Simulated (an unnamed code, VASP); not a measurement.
## As: VASP beside the unnamed code

Contents of POSCAR:

```
As
1.0
    4.7592707955      0.0000000000      0.0000000000
    0.0000000000      3.5975600743      0.0000000000
    0.0000000000      0.0000000000     28.2703730404
As
4
Direct
    0.0739131943      0.0000000000      0.3778726487
    0.4260868057      0.5000000000      0.3778726487
    0.5739131943      0.5000000000      0.2942090381
    0.9260868057      0.0000000000      0.2942090381
```

File INCAR.step1:

```
SYSTEM = As
ALGO = Normal
DIPOL = 0.5 0.5 0.336
EDIFF = 1E-4
ENCUT = 520
GGA = PE
IDIPOL = 3
ISMEAR = 0
LASPH = .True.
LCHARG = .False.
LDIPOL = .True.
LREAL = .False.
LWAVE = .True.
NBANDS = 18
NELM = 100
PREC = Accurate
SIGMA = 0.01
```

Contents of INCAR.step2:

```
SYSTEM = As
ALGO = Normal
DIPOL = 0.5 0.5 0.336
EDIFF = 1E-7
ENCUT = 520
IDIPOL = 3
ISIF = 2
ISMEAR = 0
ISTART = 1
LASPH = .True.
LCHARG = .False.
LDIPOL = .True.
LMIXTAU = .True.
LREAL = .False.
LWAVE = .False.
METAGGA = R2SCAN
NBANDS = 18
NELM = 100
PREC = Accurate
SIGMA = 0.01
```

The input KPOINTS:

```
k-points
0
Gamma
  6 8 1
  0 0 0
```

Input for the unnamed code:

```yaml
crystal:
  lattice:
    - [4.7592707955, 0.0, 0.0]
    - [0.0, 3.5975600743, 0.0]
    - [0.0, 0.0, 28.2703730404]
  atoms:
    - { symbol: As, position: [0.0739131943, 0.0, 0.3778726487] }
    - { symbol: As, position: [0.4260868057, 0.5, 0.3778726487] }
    - { symbol: As, position: [0.5739131943, 0.5, 0.2942090381] }
    - { symbol: As, position: [0.9260868057, 0.0, 0.2942090381] }
  periodic: [true, true, false]
kpoints:
  mp_grid: { grid: [6, 8, 1] }
  band_path:
    path:
      - [0.0, 0.0, 0.0]
      - [0.5, 0.0, 0.0]
      - [0.5, 0.5, 0.0]
      - [0.0, 0.5, 0.0]
      - [0.369792, 0.0, 0.0]
    npoints: 1
hamiltonian:
  xc: r2scan
scf:
  occupations: { method: fixed }
  n_extra_bands: 5
output:
  forces: true
  stress: true
  eigenvalues: true
  write_density: true
  write_potential: true
  elf: true
  volumetric_format: npy
```

Change from the starting cell: hydrostatic strain -1.0%.

Alike in both runs: task single point; functional r2SCAN; k mesh 6 × 8 × 1; no spin polarisation.

```csv
,VASP,unnamed code
version,VASP 6.6.1,unnamed code
potentials or method,"VASP PAW PBE potentials, release 64 (As)","plane waves, PAW"
plane-wave cutoff (eV),520,500
occupations,"gaussian, width 0.01 eV",fixed
valence electrons in the cell,20,60
```

The unnamed code gave:

- gap on the k mesh at the Fermi level (eV): 1.02
- rms of the force components (eV/Å): 0.003

**Question.** What did VASP give for the same quantities?

**Answer.** gap on the k mesh at the Fermi level (eV): 1.02; rms of the force components (eV/Å): 0.022.

VASP's potentials were made for PBE, not for r2SCAN. Atom by atom the forces differ by 0.022 eV/Å (rms over components). VASP's potentials hold 20 valence electrons a cell and the unnamed code's 60, so a difference there can come from the potentials and not from the codes. The unnamed code's warnings: xc potential rough in thin density.

Cost of the runs:

- unnamed code: 5.8 s of wall time on 4 threads of an AMD EPYC 9R45 (Zen 5), started by `dft run input.yaml --threads 4 --pin off --max-ram 5529MiB --backend cpu --events-out ev --progress --plain --runs-dir out`.

Each time is that of a single run on a shared host, so it is rough. A run may also have computed things that aren't shown. The unnamed code was a development build.
